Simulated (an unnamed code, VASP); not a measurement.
SnO in VASP and in the unnamed code

```
Sn O
1.0
     3.93972    0.00000    0.00000
     0.00000    3.37629    0.00000
     0.00000    0.00000   22.82681
Sn O
4 4
Direct
  0.12895 0.25000 0.31382
  0.62895 0.75000 0.19714
  0.12895 0.25000 0.66268
  0.62895 0.75000 0.54600
  0.43105 0.75000 0.28463
  0.93105 0.25000 0.22632
  0.43105 0.75000 0.63349
  0.93105 0.25000 0.57519
```

Alike in both runs: task single point; functional PBE; dispersion D3(BJ); k mesh 7 × 8 × 1; occupations gaussian, width 0.05 eV; no spin polarisation.

|  | VASP | unnamed code |
| --- | --- | --- |
| version | VASP 6.6.1 | unnamed code |
| potentials or method | VASP PAW PBE potentials, release 64 (Sn_d, O) | scalar-relativistic, plane waves, PAW |
| plane-wave cutoff (eV) | 520 | 420 |
| valence electrons in the cell | 80 | 80 |

The unnamed code gave:

| Property | Result |
| --- | --- |
| gap on the k mesh at the Fermi level (eV) | 2.62 |
| least direct gap on the mesh (eV) | 2.92 |
| rms of the force components (eV/Å) | 0.013 |

**Question.** Which values does VASP return?

**Answer.** gap on the k mesh at the Fermi level (eV): 2.60; least direct gap on the mesh (eV): 2.90; rms of the force components (eV/Å): 0.046.

Run times:

- unnamed code: 36 s of wall time on 2 threads of an Arm Neoverse N1, started by `dft run input.yaml --threads 2 --pin off --max-ram 6144MiB --backend cpu --events-out ev --progress --plain --runs-dir out`.

Each run was timed once on a shared host, so it is rough. A time includes anything else that the run computed. The unnamed code was a development build. These times show the scale of the cost.
